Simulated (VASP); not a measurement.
Si6I:

```xyz
7
Lattice="5.1706 0.0000 0.0000 0.0000 5.1706 0.0000 0.0000 0.0000 5.1706" Properties=species:S:1:pos:R:3 pbc="T T T"
I     2.5853    2.5853    2.5853
Si    0.0000    0.0000    1.5610
Si    0.0000    0.0000    3.6096
Si    1.5610    0.0000    0.0000
Si    3.6096    0.0000    0.0000
Si    0.0000    1.5610    0.0000
Si    0.0000    3.6096    0.0000
```

| Property | Result |
| --- | --- |
| Program | VASP 6.6.1 |
| Task | relaxation of cell and atoms |
| Functional | PBE |
| Potentials or basis | VASP PAW PBE potentials, release 64 (I, Si) |
| Cutoff | 500 eV |
| k mesh | 4 × 4 × 4 |
| Occupations | gaussian, width 0.01 eV |
| Spin | no spin polarisation |

At the start: pressure 29.2 GPa; volume 19.75 Å³/atom.

Problem. Where does the relaxation end?

Solution. Over 7 steps the energy falls by 568.0 meV/atom and the volume is 27.66 Å³/atom (+40.0 %); space group Pm-3m (No. 221, to 0.1 Å) before and after.

The path:
| step | energy change (eV) | largest force (eV/Å) | pressure (GPa) | volume (Å³) |
| --- | --- | --- | --- | --- |
| 1 | 0.0000 | 0.5758 | 29.21 | 138.24 |
| 2 | -3.0963 | 1.9723 | -3.88 | 223.50 |
| 3 | -3.7468 | 1.6626 | 0.39 | 190.07 |
| 4 | -3.9079 | 0.7946 | -0.03 | 197.70 |
| 5 | -3.9750 | 0.0123 | -0.25 | 194.88 |
| 6 | -3.9750 | 0.0422 | -0.25 | 194.79 |
| 7 | -3.9759 | 0.0039 | 0.03 | 193.60 |

Final structure:
```xyz
7
Lattice="5.7849 0.0000 0.0000 0.0000 5.7849 0.0000 0.0000 0.0000 5.7849" Properties=species:S:1:pos:R:3 pbc="T T T"
I     2.8925    2.8925    2.8925
Si    0.0000    0.0000    1.7217
Si    0.0000    0.0000    4.0632
Si    1.7217    0.0000    0.0000
Si    4.0632    0.0000    0.0000
Si    0.0000    1.7217    0.0000
Si    0.0000    4.0632    0.0000
```

Caveat: the volume moved by over 15 % at a fixed basis, so the end points are rough; an odd number of electrons without spin polarisation forces a metal; a magnetic or distorted state may lie lower.

Run time: the PBE cell relaxation behind this (7 atoms in its input) took 2.6 min of wall time on one MPI rank of Intel Xeon 8481C. Launch command: `mpirun -np 1 vasp_std > vasp.out`. The host was shared with other jobs, which can slow a run.
